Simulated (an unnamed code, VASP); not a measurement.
One calculation of Zr8N9, two programs

```
Zr N
1.0
     0.00000    4.58853    4.58853
     4.58853    0.00000    4.58853
     4.58853    4.58853    0.00000
Zr N
8 9
Direct
  0.24578 0.25351 0.25061
  0.25220 0.24820 0.74999
  0.24923 0.74881 0.24941
  0.24925 0.74882 0.75293
  0.74972 0.24934 0.25479
  0.74982 0.24923 0.74658
  0.75396 0.74535 0.25051
  0.74863 0.75178 0.74998
  0.00258 0.00119 0.99837
  0.98511 0.04494 0.48522
  0.98436 0.48389 0.04616
  0.98433 0.48387 0.48611
  0.49745 0.99704 0.00253
  0.49760 0.99701 0.50324
  0.50171 0.50202 0.99829
  0.54533 0.48465 0.48528
  0.12481 0.62438 0.62561
```

Alike in both runs: functional PBEsol; k mesh 3 × 3 × 3; occupations gaussian, width 0.05 eV; no spin polarisation.

The unnamed code relaxed the structure, and its values are those at the end. VASP's run is a single point on that final structure, the one shown.

|  | VASP | unnamed code |
| --- | --- | --- |
| version | VASP 6.6.1 | unnamed code |
| potentials or method | VASP PAW PBE potentials, release 64 (Zr_sv, N) | scalar-relativistic, plane waves, PAW |
| plane-wave cutoff (eV) | 520 | 420 |
| valence electrons in the cell | 141 | 141 |

```tsv
	VASP	unnamed code	unnamed code less VASP
rms of the force components (eV/Å)	0.018	0.010	-0.0074
```

VASP's potentials were made for PBE, not for PBEsol, and the unnamed code warns of the same on its side. With one functional, cell and mesh, what is left measures potentials, basis and numerics.

The k mesh is coarse, so the values compare programs but aren't converged.

How long it took:

|  | unnamed code | VASP |
| --- | --- | --- |
| wall time | 92 s | not given |
| run on | 4 threads | 1 core |
| processor | Intel Xeon Platinum 8259CL (Skylake/Cascade Lake) | Intel Xeon 8259CL |
| launch command | `dft run input.yaml --threads 4 --pin off --max-ram 10240MiB --backend cpu --events-out ev --progress --plain --runs-dir out` | `mpirun -np 1 vasp_std > vasp.out` |

Each run was timed once on a host shared with other jobs, which can slow it. The unnamed code's time covers its whole relaxation, of 23 steps. The unnamed code was a development build.
